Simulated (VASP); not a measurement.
# Ta5N in VASP: relaxation of the atoms with PBEsol

Aim: the relaxation of the atoms of Ta5N with PBEsol.

All numbers are computed with VASP 6.6.1; they aren't measurements. Logs are shortened: lines on timing, memory, paths and dates and some standing lists are left out, and cuts for length are marked.

**1. The cell of the first run**

The cell holds a slab with vacuum, 6 atoms: a = 3.281 Å, b = 3.281 Å, c = 25.561 Å, α = 90.00°, β = 90.00°, γ = 90.00°.

**2. Relaxation of the atoms, PBEsol**

The input, INCAR:

```
PREC     = Accurate       # precision mode
ENCUT    = 520            # plane-wave cutoff, eV
EDIFF    = 1E-6           # SCF threshold, eV
ISMEAR   = 0              # smearing method
SIGMA    = 0.1            # smearing width, eV
LREAL    = F              # projectors in reciprocal space
LASPH    = T              # aspherical terms in the spheres
NELM     = 100            # most SCF steps
ALGO     = Normal         # electronic algorithm
ISIF     = 2              # what is computed and relaxed
LWAVE    = F              # write WAVECAR
LCHARG   = F              # write CHGCAR
LDIPOL   = T            
IDIPOL   = 3            
DIPOL    = 0.5 0.5 0.496
GGA      = PS             # functional
IBRION   = 2              # ionic algorithm
NSW      = 90             # ionic steps
EDIFFG   = -0.03          # ionic threshold
```

The input, KPOINTS:

```
Automatic mesh
0
Gamma
  9 9 1
```

The input, POSCAR:

```
Ta5N
1.0
    3.2805195246      0.0000000000      0.0000000000
    0.0000000000      3.2805195246      0.0000000000
    0.0000000000      0.0000000000     25.5610390493
Ta N
5 1
Selective dynamics
Direct
    0.5000000000      0.5000000000      0.3325373427  F F F
    0.0000000000      0.0000000000      0.3967076512  F F F
    0.5000000000      0.5000000000      0.4611411122  T T T
    0.0000000000      0.0000000000      0.5263369554  T T T
    0.5000000000      0.5000000000      0.5815099114  T T T
    0.5000000000      0.5000000000      0.6761852490  T T T
```

Potentials or basis: VASP PAW PBE potentials, release 64 (Ta_pv, N).

Command:

```sh
cat potpaw_PBE.64/Ta_pv/POTCAR potpaw_PBE.64/N/POTCAR > POTCAR
mpirun -np 1 vasp_std > vasp.out
```

OUTCAR:

```text
PREC = Accurate
   ENCUT = 520
   EDIFF = 1E-6
   ISMEAR = 0
   LREAL = F
   LASPH = T
   NELM = 100
   ISIF = 2
   GGA = PS
   IBRION = 2
   NSW = 90
   EDIFFG = -0.03

 ion  position               nearest neighbor table
   1  0.500  0.500  0.333-   2 2.84   2 2.84   2 2.84   2 2.84   3 3.29
   2  0.000  0.000  0.397-   1 2.84   1 2.84   1 2.84   1 2.84   3 2.84   3 2.84   3 2.84   3 2.84
                             4 3.31
   3  0.500  0.500  0.461-   2 2.84   2 2.84   2 2.84   2 2.84   4 2.86   4 2.86   4 2.86   4 2.86
                             5 3.08   1 3.29
   4  0.000  0.000  0.526-   5 2.71   5 2.71   5 2.71   5 2.71   3 2.86   3 2.86   3 2.86   3 2.86
                             2 3.31
   5  0.500  0.500  0.582-   6 2.42   4 2.71   4 2.71   4 2.71   4 2.71   3 3.08
   6  0.500  0.500  0.676-   5 2.42

  LATTYP: Found a simple tetragonal cell.
 ALAT       =     3.2805195246
 C/A-ratio  =     7.7917655596

  Lattice vectors:

 A1 = (   3.2805195246,   0.0000000000,   0.0000000000)
 A2 = (   0.0000000000,   3.2805195246,   0.0000000000)
 A3 = (   0.0000000000,   0.0000000000,  25.5610390493)

Analysis of symmetry for initial positions (statically):
=====================================================================
 Subroutine PRICEL returns:
 Original cell was already a primitive cell.

 Routine SETGRP: Setting up the symmetry group for a
 simple tetragonal supercell.

 Subroutine GETGRP returns: Found  8 space group operations
 (whereof  8 operations were pure point group operations)
 out of a pool of 16 trial point group operations.

The static configuration has the point symmetry C_4v.

Analysis of symmetry for dynamics (positions and initial velocities):
=====================================================================
 Subroutine PRICEL returns:
 Original cell was already a primitive cell.

 Routine SETGRP: Setting up the symmetry group for a
 simple tetragonal supercell.

 Subroutine GETGRP returns: Found  8 space group operations
 (whereof  8 operations were pure point group operations)
 out of a pool of 16 trial point group operations.

The dynamic configuration has the point symmetry C_4v.

Analysis of constrained symmetry for selective dynamics:
=====================================================================
 Subroutine PRICEL returns:
 Original cell was already a primitive cell.

 Routine SETGRP: Setting up the symmetry group for a
 simple tetragonal supercell.

 Subroutine GETGRP returns: Found  8 space group operations
 (whereof  8 operations were pure point group operations)
 out of a pool of 16 trial point group operations.

The constrained configuration has the point symmetry C_4v.

 Subroutine INISYM returns: Found  8 space group operations
 (whereof  8 operations are pure point group operations),
 and found     1 'primitive' translations

----------------------------------------------------------------------------------------

                                     Primitive cell

  volume of cell :     275.0830

  direct lattice vectors                    reciprocal lattice vectors
     3.280519525  0.000000000  0.000000000     0.304829766  0.000000000  0.000000000
     0.000000000  3.280519525  0.000000000     0.000000000  0.304829766  0.000000000
     0.000000000  0.000000000 25.561039049     0.000000000  0.000000000  0.039122040

  length of vectors
     3.280519525  3.280519525 25.561039049     0.304829766  0.304829766  0.039122040

  position of ions in fractional coordinates (direct lattice)
     0.500000000  0.500000000  0.332537343
     0.000000000  0.000000000  0.396707651
     0.500000000  0.500000000  0.461141112
     0.000000000  0.000000000  0.526336955
     0.500000000  0.500000000  0.581509911
     0.500000000  0.500000000  0.676185249
[... 39 lines left out ...]
  0.111111  0.000000  0.000000      4.000000
  0.222222  0.000000  0.000000      4.000000
  0.333333  0.000000  0.000000      4.000000
  0.444444  0.000000  0.000000      4.000000
  0.111111  0.111111  0.000000      4.000000
  0.222222  0.111111  0.000000      8.000000
  0.333333  0.111111  0.000000      8.000000
  0.444444  0.111111  0.000000      8.000000
  0.222222  0.222222  0.000000      4.000000
  0.333333  0.222222  0.000000      8.000000
  0.444444  0.222222  0.000000      8.000000
  0.333333  0.333333  0.000000      4.000000
  0.444444  0.333333  0.000000      8.000000
  0.444444  0.444444  0.000000      4.000000
   k-points           NKPTS =     15   k-points in BZ     NKDIM =     15   number of bands    NBANDS=     36
   number of dos      NEDOS =    301   number of ions     NIONS =      6
   total plane-waves  NPLWV = 110592
   dimension x,y,z NGX =    24 NGY =   24 NGZ =  192
   dimension x,y,z NGXF=    48 NGYF=   48 NGZF=  384
   ions per type =               5   1
   NGX,Y,Z   is equivalent  to a cutoff of  12.16, 12.16, 12.49 a.u.
   NGXF,Y,Z  is equivalent  to a cutoff of  24.32, 24.32, 24.97 a.u.
 SYSTEM =  unknown system
   PREC   = accura    normal or accurate (medium, high low for compatibility)
   ISTART =      0    job   : 0-new  1-cont  2-samecut
   ICHARG =      2    charge: 1-file 2-atom 10-const
   ISPIN  =      1    spin polarized calculation?
   LNONCOLLINEAR =      F non collinear calculations
   LSORBIT =      F    spin-orbit coupling
   LASPH  =      T    aspherical Exc in radial PAW
   ENCUT  =  520.0 eV  38.22 Ry    6.18 a.u.   6.10  6.10 47.53*2*pi/ulx,y,z
   NELM   =    100;   NELMIN=  2; NELMDL= -5     # of ELM steps
   EDIFF  = 0.1E-05   stopping-criterion for ELM
   LREAL  =      F    real-space projection
   EDIFFG = -.3E-01   stopping-criterion for IOM
   NSW    =     90    number of steps for IOM
   IBRION =      2    ionic relax: 0-MD 1-quasi-New 2-CG
   NFREE  =      1    steps in history (QN), initial steepest desc. (CG)
   ISIF   =      2    stress and relaxation
   ISYM   =      2    0-nonsym 1-usesym 2-fastsym
   POTIM  = 0.5000    time-step for ionic-motion
   TEBEG  =    0.0;   TEEND  =   0.0 temperature during run
   PSTRESS=    0.0 pullay stress
   NELECT =      60.0000    total number of electrons
   NUPDOWN=      -1.0000    fix difference up-down
   EMIN   =  10.00;   EMAX   =-10.00  energy-range for DOS
   EFERMI =   0.00;   METHOD = LEGACY
   ISMEAR =     0;   SIGMA  =   0.10  broadening in eV -4-tet -1-fermi 0-gaus
   EFERMI_NEDOS =   21; number of points for ismear=-14 and -15
   IALGO  =     38    algorithm
   IMIX   =      4    mixing-type and parameters
     AMIX     =   0.40;   BMIX     =  1.00
     AMIX_MAG =   1.60;   BMIX_MAG =  1.00
  volume/ion in A,a.u.               =      45.85       309.39
  Fermi-wavevector in a.u.,A,eV,Ry     =   0.985456  1.862242 13.212943  0.971124
  Thomas-Fermi vector in A             =   2.116765
   LORBIT       =      0    0 simple, 1 ext, 2 COOP (PROOUT), +10 PAW based schemes
   GGA     = PS    functional components
   LHFCALC =     F    Hartree Fock is set to
   AEXX    =    0.0000 exact exchange contribution
   IVDW    =     0    specifies the selected vdW correction
   LEPSILON=     F    determine dielectric tensor
   LRPA    =     F    only Hartree local field effects (RPA)
 conjugate gradient relaxation of ions
 non-spin polarized calculation
 Gauss-broadening in eV      SIGMA  =   0.10
  energy-cutoff  :      520.00
  volume of cell :      275.08
 maximum number of plane-waves:      7464
   NGX = 13   NGY = 13   NGZ = 95

--------------------------------------- Ionic step        1  -------------------------------------------

 number of electron      60.0000020 magnetization

 Free energy of the ion-electron system (eV)
  ---------------------------------------------------
  ext. energy  EPLUGINS =         0.00000000
  ---------------------------------------------------
  free energy    TOTEN  =       -63.07344630 eV

  energy without entropy =      -63.04417423  energy(sigma->0) =      -63.05881027

------------------------ aborting loop because EDIFF is reached ----------------------------------------

  FORCE on cell =-STRESS in cart. coord.  units (eV):
  Direction    XX          YY          ZZ          XY          YZ          ZX
  --------------------------------------------------------------------------------------
  -------------------------------------------------------------------------------------
  Total       -4.0725124     -4.0725124     -9.8476315      0.0000000      0.0000000      0.0000000
  in kB      -23.7197026    -23.7197026    -57.3559678      0.0000000      0.0000000      0.0000000
  external PRESSURE =     -34.9317910 kB  Pullay stress =       0.0000000 kB
[... 101 lines left out ...]
  FREE ENERGIE OF THE ION-ELECTRON SYSTEM (eV)
  ---------------------------------------------------
  free  energy   TOTEN  =       167.4856322198 eV

  energy  without entropy=      167.5180450991  energy(sigma->0) =      167.50183866

 vacuum level on the upper side and lower side of the slab       (xc-potential included)        -1.799        -1.155

 dipolmoment           0.000000      0.000000     -0.459998 electrons x Angstroem

[... ionic steps 4 to 25 ...]

--------------------------------------- Ionic step       26  -------------------------------------------

 number of electron      60.0000027 magnetization

------------------------ aborting loop because EDIFF is reached ----------------------------------------
[... 75 lines left out ...]
--------------------------------------- Ionic step       28  -------------------------------------------

 number of electron      60.0000027 magnetization

 dipolmoment           0.000000      0.000000      0.258498 electrons x Angstroem

 Free energy of the ion-electron system (eV)
  ---------------------------------------------------
  ext. energy  EPLUGINS =         0.00000000
  ---------------------------------------------------
  free energy    TOTEN  =       -65.64242578 eV

  energy without entropy =      -65.59412081  energy(sigma->0) =      -65.61827330

 E-fermi :  -2.0589     XC(G=0):  -5.4022

 val. band max:       -2.0589920692   @ k =   0.2222   0.2222   0.0000
 cond. band min:      -2.0399519591   @ k =   0.3333   0.2222   0.0000
 fundamental gap:      0.0190401100
 Fermi energy:        -2.0588851808

 k-point     1 :       0.0000    0.0000    0.0000
  band No.  band energies     occupation
      1     -36.9123      2.00000
      2     -36.7238      2.00000
      3     -36.7238      2.00000
      4     -36.1354      2.00000
      5     -36.0442      2.00000
      6     -36.0442      2.00000
[... 574 lines left out ...]
     35       0.3830      0.00000
     36       1.7251      0.00000

------------------------ aborting loop because EDIFF is reached ----------------------------------------

 vacuum level on the upper side and lower side of the slab       (xc-potential included)         2.123        -2.132

  FORCE on cell =-STRESS in cart. coord.  units (eV):
  Direction    XX          YY          ZZ          XY          YZ          ZX
  --------------------------------------------------------------------------------------
  -------------------------------------------------------------------------------------
  Total       -5.4854042     -5.4854042     -2.0793234      0.0000000     -0.0000000      0.0000000
  in kB      -31.9488671    -31.9488671    -12.1106891      0.0000000     -0.0000000      0.0000000
  external PRESSURE =     -25.3361411 kB  Pullay stress =       0.0000000 kB
[... 21 lines left out ...]
  FREE ENERGIE OF THE ION-ELECTRON SYSTEM (eV)
  ---------------------------------------------------
  free  energy   TOTEN  =       -65.6424257813 eV

  energy  without entropy=      -65.5941208117  energy(sigma->0) =      -65.61827330

 reached required accuracy - stopping structural energy minimisation

 vacuum level on the upper side and lower side of the slab         6.350         2.004
```

Run time: 51 min. Hardware: 1 thread of Intel Xeon Platinum 8488C (Sapphire Rapids), shared host; peak memory 0.41 GiB.

What came out:

| Item | Value |
| --- | --- |
| Free energy | -65.6424 eV |
| Band gap on the k mesh | zero (bands 30 and 31 overlap by 0.64 eV) |

Final structure:
```
Ta N
1.0
     3.28052    0.00000    0.00000
     0.00000    3.28052    0.00000
     0.00000    0.00000   25.56104
Ta N
5 1
Direct
  0.50000 0.50000 0.33254
  0.00000 0.00000 0.39671
  0.50000 0.50000 0.45972
  0.00000 0.00000 0.52434
  0.50000 0.50000 0.59447
  0.50000 0.50000 0.66311
```

Caveat: the PAW data sets were made with another functional, which shifts forces and pressure a little; spin-orbit coupling is left out, which moves the levels of the heavy elements.
